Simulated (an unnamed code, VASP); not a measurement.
One calculation of TiAl, two programs

The input INCAR:

```
ALGO = Fast
EDIFF = 1E-6
ENCUT = 520
ISIF = 2
ISMEAR = 0
LASPH = True
LCHARG = True
LELF = True
LREAL = False
LVHAR = True
LWAVE = False
NBANDS = 14
NELM = 60
PREC = Accurate
SIGMA = 0.15
```

The input KPOINTS:

```
k-points
0
Gamma
  16 16 16
```

Contents of POSCAR:

```
TiAl
1.0
    3.4299578968      0.0000000000      0.0000000000
    0.0000000000      3.4299578968      0.0000000000
    0.0000000000      0.0000000000      2.9027733680
Ti Al
1 1
Direct
    0.0000000000      0.0000000000      0.0000000000
    0.5000000000      0.5000000000      0.5000000000
```

Input for the unnamed code:

```yaml
crystal:
  lattice:
    - [3.4299578968, 0.0, 0.0]
    - [0.0, 3.4299578968, 0.0]
    - [0.0, 0.0, 2.902773368]
  atoms:
    - { symbol: Ti, position: [0.0, 0.0, 0.0] }
    - { symbol: Al, position: [0.5, 0.5, 0.5] }
basis:
  ecutwfc: 520.0
kpoints:
  mp_grid: { grid: [16, 16, 16] }
hamiltonian:
  xc: lda
  pseudopotentials: { kind: paw, paw: { folder: soft_1 } }
scf:
  occupations: { method: gaussian, width: 0.15 }
output:
  forces: true
  stress: true
  eigenvalues: true
```

Alike in both runs: task single point; functional LDA; k mesh 16 × 16 × 16; occupations gaussian, width 0.15 eV; no spin polarisation.

|  | VASP | unnamed code |
| --- | --- | --- |
| version | VASP 6.6.1 | unnamed code |
| potentials or method | VASP PAW LDA potentials, release 64 (Ti_sv, Al) | scalar-relativistic, plane waves, PAW |
| plane-wave cutoff (eV) | 520 | 520 |
| valence electrons in the cell | 15 | 15 |

|  | VASP | unnamed code | unnamed code less VASP |
| --- | --- | --- | --- |
| gap on the k mesh at the Fermi level (eV) | none | none | - |
| pressure (GPa) | -10.4 | -10.5 | -0.11 |
| traceless stress, the component that is largest in VASP (GPa) | -0.76 | -0.76 | -0.002 |

The unnamed code warns that its potentials were made for another functional, while VASP's fit it. LDA's correlation is that of Perdew and Zunger in VASP and of Perdew and Wang (1992) in the unnamed code. A gap of «none» marks a metal or a gap that the smearing closes.

Time and hardware:

- unnamed code: 3.4 s of wall time on 1 thread of an AMD EPYC 9R45 (Zen 5), started by `dft run input.yaml --threads 1 --pin off --max-ram 2048MiB --backend cpu --events-out ev --progress --plain --runs-dir out`.

Each run was timed once on a shared host, so it is rough. A run may also have computed things that aren't shown. The unnamed code was a development build. These times show the scale of the cost.
